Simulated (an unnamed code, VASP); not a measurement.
## BaSr2O2: VASP beside the unnamed code

```
Ba Sr O
1.0
    -2.33649    2.33649    6.46441
     2.33649   -2.33649    6.46441
     2.33649    2.33649   -6.46441
Ba Sr O
1 2 2
Direct
  0.00000 0.00000 0.00000
  0.30934 0.30934 0.00000
  0.69066 0.69066 0.00000
  0.25000 0.75000 0.50000
  0.75000 0.25000 0.50000
```

Alike in both runs: functional PBE; k mesh 6 × 6 × 6; occupations gaussian, width 0.1 eV; no spin polarisation.

The unnamed code relaxed the structure, and its values are those at the end. VASP's run is a single point on that final structure, the one shown.

```csv
,VASP,unnamed code
version,VASP 6.6.1,unnamed code
potentials or method,"VASP PAW PBE potentials, release 64 (Ba_sv, Sr_sv, O)","scalar-relativistic, plane waves, PAW"
plane-wave cutoff (eV),520,420
valence electrons in the cell,42,42
```

```csv
,VASP,unnamed code,unnamed code less VASP
gap on the k mesh at the Fermi level (eV),0.14,0.14,-0.003
least direct gap on the mesh (eV),0.14,0.14,-0.003
pressure (GPa),0.4,0.0,-0.32
rms of the force components (eV/Å),0.021,0.000,-0.0210
```

Spin-orbit coupling is off throughout.

Run times:

- unnamed code: 72 s of wall time on 1 thread of an Arm Neoverse V1, started by `dft run input.yaml --threads 1 --pin off --max-ram 2560MiB --backend cpu --events-out ev --progress --plain --runs-dir out`.

Each time is that of a single run on a host shared with other jobs, which can slow it. The unnamed code's time covers its whole relaxation, of 10 steps. The unnamed code was a development build. These times show the scale of the cost.
